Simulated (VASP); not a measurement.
# Tl2Zn (Fd-3m) in VASP: single point with PBE

Aim: the single point of Tl2Zn with PBE.

Everything below comes from runs of VASP 6.6.1. Logs are shortened: lines on timing, memory, paths and dates and some standing lists are left out, and cuts for length are marked.

## Step 1: The cell of the first run

The structure is cubic, space group Fd-3m (No. 227). The conventional cell has a = 9.384 Å, b = 9.384 Å, c = 9.384 Å, α = 90.00°, β = 90.00°, γ = 90.00°. Within 5.1 Å of Zn (site symmetry -43m) lie 12 Tl at 3.89 Å and 4 Zn at 4.06 Å. Within 4.4 Å of Tl (site symmetry -3m) lie 6 Tl at 3.32 Å and 6 Zn at 3.89 Å.

The cell was generated, and may not be a known phase.

## Step 2: Single point, PBE

Contents of INCAR:

```
SYSTEM = Tl2Zn
PREC     = Accurate       ! precision mode
ENCUT    = 500            ! plane-wave cutoff, eV
EDIFF    = 1E-6           ! SCF threshold, eV
ISMEAR   = 0              ! smearing method
SIGMA    = 0.2            ! smearing width, eV
LREAL    = .False.        ! projectors in reciprocal space
LASPH    = .True.         ! aspherical terms in the spheres
NELM     = 120            ! most SCF steps
ALGO     = Normal         ! electronic algorithm
ISIF     = 2              ! what is computed and relaxed
LWAVE    = .False.        ! write WAVECAR
LCHARG   = .True.         ! write CHGCAR
GGA      = PE             ! functional
LELF     = .True.         ! ELF
LVHAR    = .True.       
NBANDS   = 47             ! bands
GGA_COMPAT= .False.
```

Contents of KPOINTS:

```
regular mesh
0
Gamma
  3 3 3
  0 0 0
```

Contents of POSCAR:

```
Tl2Zn
1.0
    0.0000000000      4.6921097200      4.6921097200
    4.6921097200      0.0000000000      4.6921097200
    4.6921097200      4.6921097200      0.0000000000
Zn Tl
2 4
Direct
    0.7500000000      0.7500000000      0.7500000000
    0.5000000000      0.5000000000      0.5000000000
    0.1250000000      0.1250000000      0.6250000000
    0.1250000000      0.6250000000      0.1250000000
    0.1250000000      0.1250000000      0.1250000000
    0.6250000000      0.1250000000      0.1250000000
```

Potentials or basis: VASP PAW PBE potentials, release 64 (Zn, Tl_d).

On the command line:

```sh
cat potpaw_PBE.64/Zn/POTCAR potpaw_PBE.64/Tl_d/POTCAR > POTCAR
mpirun -np 1 vasp_std > vasp.out
```

OUTCAR:

```text
SYSTEM = Tl2Zn
   PREC = Accurate
   ENCUT = 500
   EDIFF = 1E-6
   ISMEAR = 0
   LREAL = .False.
   LASPH = .True.
   NELM = 120
   ISIF = 2
   GGA = PE

 ion  position               nearest neighbor table
   1  0.750  0.750  0.750-
   2  0.500  0.500  0.500-
   3  0.125  0.125  0.625-   5 3.32   4 3.32   5 3.32   6 3.32   4 3.32   6 3.32
   4  0.125  0.625  0.125-   5 3.32   3 3.32   3 3.32   5 3.32   6 3.32   6 3.32
   5  0.125  0.125  0.125-   3 3.32   4 3.32   6 3.32   3 3.32   4 3.32   6 3.32
   6  0.625  0.125  0.125-   5 3.32   3 3.32   4 3.32   3 3.32   4 3.32   5 3.32

  LATTYP: Found a face centered cubic cell.
 ALAT       =     9.3842194400

  Lattice vectors:

 A1 = (   0.0000000000,   4.6921097200,   4.6921097200)
 A2 = (   4.6921097200,   0.0000000000,   4.6921097200)
 A3 = (   4.6921097200,   4.6921097200,   0.0000000000)

Analysis of symmetry for initial positions (statically):
=====================================================================
 Subroutine PRICEL returns:
 Original cell was already a primitive cell.

 Routine SETGRP: Setting up the symmetry group for a
 face centered cubic supercell.

 Subroutine GETGRP returns: Found 48 space group operations
 (whereof 24 operations were pure point group operations)
 out of a pool of 48 trial point group operations.

The static configuration has the point symmetry T_d .
 The point group associated with its full space group is O_h .

Analysis of symmetry for dynamics (positions and initial velocities):
=====================================================================
 Subroutine PRICEL returns:
 Original cell was already a primitive cell.

 Routine SETGRP: Setting up the symmetry group for a
 face centered cubic supercell.

 Subroutine GETGRP returns: Found 48 space group operations
 (whereof 24 operations were pure point group operations)
 out of a pool of 48 trial point group operations.

The dynamic configuration has the point symmetry T_d .
 The point group associated with its full space group is O_h .

 Subroutine INISYM returns: Found 48 space group operations
 (whereof 24 operations are pure point group operations),
 and found     1 'primitive' translations

----------------------------------------------------------------------------------------

                                     Primitive cell

  volume of cell :     206.6020

  direct lattice vectors                    reciprocal lattice vectors
     0.000000000  4.692109720  4.692109720    -0.106561873  0.106561873  0.106561873
     4.692109720  0.000000000  4.692109720     0.106561873 -0.106561873  0.106561873
     4.692109720  4.692109720  0.000000000     0.106561873  0.106561873 -0.106561873

  length of vectors
     6.635645202  6.635645202  6.635645202     0.184570578  0.184570578  0.184570578

  position of ions in fractional coordinates (direct lattice)
     0.750000000  0.750000000  0.750000000
     0.500000000  0.500000000  0.500000000
     0.125000000  0.125000000  0.625000000
     0.125000000  0.625000000  0.125000000
     0.125000000  0.125000000  0.125000000
     0.625000000  0.125000000  0.125000000

  ion indices of the primitive-cell ions
   primitive index   ion index
                 1           1
                 2           2
                 3           3
                 4           4
                 5           5
                 6           6

----------------------------------------------------------------------------------------

 KPOINTS: regular mesh

Automatic generation of k-mesh.
 Grid dimensions read from file:
 generate k-points for:    3    3    3

 Generating k-lattice:

  Cartesian coordinates                     Fractional coordinates (reciprocal lattice)
    -0.035520624  0.035520624  0.035520624     0.333333333  0.000000000  0.000000000
     0.035520624 -0.035520624  0.035520624     0.000000000  0.333333333  0.000000000
     0.035520624  0.035520624 -0.035520624     0.000000000  0.000000000  0.333333333

  Length of vectors
     0.061523526  0.061523526  0.061523526

  Shift w.r.t. Gamma in fractional coordinates (k-lattice)
     0.000000000  0.000000000  0.000000000

 Subroutine IBZKPT returns following result:
 ===========================================

 Found      4 irreducible k-points:

 Following reciprocal coordinates:
            Coordinates               Weight
  0.000000  0.000000  0.000000      1.000000
  0.333333  0.000000  0.000000      8.000000
  0.333333  0.333333  0.000000      6.000000
 -0.333333  0.333333  0.000000     12.000000
   k-points           NKPTS =      4   k-points in BZ     NKDIM =      4   number of bands    NBANDS=     47
   number of dos      NEDOS =    301   number of ions     NIONS =      6
   total plane-waves  NPLWV = 110592
   dimension x,y,z NGX =    48 NGY =   48 NGZ =   48
   dimension x,y,z NGXF=    96 NGYF=   96 NGZF=   96
   ions per type =               2   4
   NGX,Y,Z   is equivalent  to a cutoff of  12.03, 12.03, 12.03 a.u.
   NGXF,Y,Z  is equivalent  to a cutoff of  24.05, 24.05, 24.05 a.u.
 SYSTEM =  Tl2Zn
   PREC   = accura    normal or accurate (medium, high low for compatibility)
   ISTART =      0    job   : 0-new  1-cont  2-samecut
   ICHARG =      2    charge: 1-file 2-atom 10-const
   ISPIN  =      1    spin polarized calculation?
   LNONCOLLINEAR =      F non collinear calculations
   LSORBIT =      F    spin-orbit coupling
   LASPH  =      T    aspherical Exc in radial PAW
   ENCUT  =  500.0 eV  36.75 Ry    6.06 a.u.  12.10 12.10 12.10*2*pi/ulx,y,z
   NELM   =    120;   NELMIN=  2; NELMDL= -5     # of ELM steps
   EDIFF  = 0.1E-05   stopping-criterion for ELM
   LREAL  =      F    real-space projection
   EDIFFG = 0.1E-04   stopping-criterion for IOM
   NSW    =      0    number of steps for IOM
   IBRION =     -1    ionic relax: 0-MD 1-quasi-New 2-CG
   NFREE  =      0    steps in history (QN), initial steepest desc. (CG)
   ISIF   =      2    stress and relaxation
   ISYM   =      2    0-nonsym 1-usesym 2-fastsym
   POTIM  = 0.5000    time-step for ionic-motion
   TEBEG  =    0.0;   TEEND  =   0.0 temperature during run
   PSTRESS=    0.0 pullay stress
   NELECT =      76.0000    total number of electrons
   NUPDOWN=      -1.0000    fix difference up-down
   EMIN   =  10.00;   EMAX   =-10.00  energy-range for DOS
   EFERMI =   0.00;   METHOD = LEGACY
   ISMEAR =     0;   SIGMA  =   0.20  broadening in eV -4-tet -1-fermi 0-gaus
   EFERMI_NEDOS =   21; number of points for ismear=-14 and -15
   IALGO  =     38    algorithm
   IMIX   =      4    mixing-type and parameters
     AMIX     =   0.40;   BMIX     =  1.00
     AMIX_MAG =   1.60;   BMIX_MAG =  1.00
  volume/ion in A,a.u.               =      34.43       232.37
  Fermi-wavevector in a.u.,A,eV,Ry     =   1.173009  2.216665 18.720926  1.375949
  Thomas-Fermi vector in A             =   2.309428
   LORBIT       =      0    0 simple, 1 ext, 2 COOP (PROOUT), +10 PAW based schemes
   GGA     = PE    functional components
   LHFCALC =     F    Hartree Fock is set to
   AEXX    =    0.0000 exact exchange contribution
   IVDW    =     0    specifies the selected vdW correction
   LEPSILON=     F    determine dielectric tensor
   LRPA    =     F    only Hartree local field effects (RPA)
 non-spin polarized calculation
 Gauss-broadening in eV      SIGMA  =   0.20
  energy-cutoff  :      500.00
  volume of cell :      206.60
 maximum number of plane-waves:      5261
   NGX = 25   NGY = 25   NGZ = 25

 number of electron      75.9999992 magnetization

 Free energy of the ion-electron system (eV)
  ---------------------------------------------------
  ext. energy  EPLUGINS =         0.00000000
  ---------------------------------------------------
  free energy    TOTEN  =        -8.70152885 eV

  energy without entropy =       -8.59231327  energy(sigma->0) =       -8.64692106

 E-fermi :   3.1710     XC(G=0):  -8.7486

 val. band max:        2.9979758781   @ k =   0.3333   0.3333   0.0000
 cond. band min:       3.1765195309   @ k =  -0.3333   0.3333   0.0000
 fundamental gap:      0.1785436528
 Fermi energy:         3.1710295246

 k-point     1 :       0.0000    0.0000    0.0000
  band No.  band energies     occupation
      1      -9.0453      2.00000
      2      -8.8194      2.00000
      3      -8.8194      2.00000
      4      -8.8194      2.00000
      5      -8.7934      2.00000
      6      -8.7934      2.00000
[... 39 lines left out ...]
     46       8.7724      0.00000
     47       8.7724      0.00000

 k-point     2 :       0.3333    0.0000    0.0000
  band No.  band energies     occupation
      1      -8.9369      2.00000
      2      -8.7909      2.00000
      3      -8.7909      2.00000
      4      -8.7510      2.00000
      5      -8.6436      2.00000
      6      -8.6436      2.00000
[... 39 lines left out ...]
     46       7.1451      0.00000
     47       7.1553      0.00000

 k-point     3 :       0.3333    0.3333    0.0000
  band No.  band energies     occupation
      1      -8.8695      2.00000
      2      -8.7960      2.00000
      3      -8.7443      2.00000
      4      -8.6705      2.00000
      5      -8.6705      2.00000
      6      -8.6253      2.00000
[... 39 lines left out ...]
     46       6.7179      0.00000
     47       6.8473      0.00000

 k-point     4 :      -0.3333    0.3333    0.0000
  band No.  band energies     occupation
      1      -8.8245      2.00000
      2      -8.7250      2.00000
      3      -8.7054      2.00000
      4      -8.6571      2.00000
      5      -8.6185      2.00000
      6      -8.5736      2.00000
[... 39 lines left out ...]
     46       7.2971      0.00000
     47       7.5542      0.00000

------------------------ aborting loop because EDIFF is reached ----------------------------------------

  FORCE on cell =-STRESS in cart. coord.  units (eV):
  Direction    XX          YY          ZZ          XY          YZ          ZX
  --------------------------------------------------------------------------------------
  -------------------------------------------------------------------------------------
  Total       -0.7140405     -0.7140405     -0.7140405      0.0000000      0.0000000      0.0000000
  in kB       -5.5373119     -5.5373119     -5.5373119      0.0000000      0.0000000      0.0000000
  external PRESSURE =      -5.5373119 kB  Pullay stress =       0.0000000 kB

 VOLUME and BASIS-vectors are now :
 -----------------------------------------------------------------------------
  energy-cutoff  :      500.00
  volume of cell :      206.60
      direct lattice vectors                 reciprocal lattice vectors
     0.000000000  4.692109720  4.692109720    -0.106561873  0.106561873  0.106561873
     4.692109720  0.000000000  4.692109720     0.106561873 -0.106561873  0.106561873
     4.692109720  4.692109720  0.000000000     0.106561873  0.106561873 -0.106561873

 POSITION                                       TOTAL-FORCE (eV/Angst)
 -----------------------------------------------------------------------------------
      7.03816      7.03816      7.03816        -0.000000     -0.000000     -0.000000
      4.69211      4.69211      4.69211         0.000000      0.000000      0.000000
      3.51908      3.51908      1.17303         0.000000      0.000000     -0.000000
      3.51908      1.17303      3.51908         0.000000      0.000000     -0.000000
      1.17303      1.17303      1.17303         0.000000      0.000000     -0.000000
      1.17303      3.51908      3.51908         0.000000      0.000000     -0.000000
 -----------------------------------------------------------------------------------
    total drift:                                0.000000      0.000000      0.000000

  FREE ENERGIE OF THE ION-ELECTRON SYSTEM (eV)
  ---------------------------------------------------
  free  energy   TOTEN  =        -8.7015288498 eV

  energy  without entropy=       -8.5923132698  energy(sigma->0) =       -8.64692106
```

Run time: 65 s. Hardware: 1 thread of Intel Xeon 8481C, shared host; peak memory 0.32 GiB.

Results:

- Free energy: -8.7015 eV
- Pressure: -0.6 GPa
- Band gap on the k mesh: zero (bands 38 and 39 overlap by 1.31 eV)

Caveat: the k points lie up to 0.39 Å⁻¹ apart, too coarse for converged energies and pressures of a metal; spin-orbit coupling is left out, which moves the levels of the heavy elements.

The gap in the log of VASP goes by the Fermi energy; the results here count the filled bands.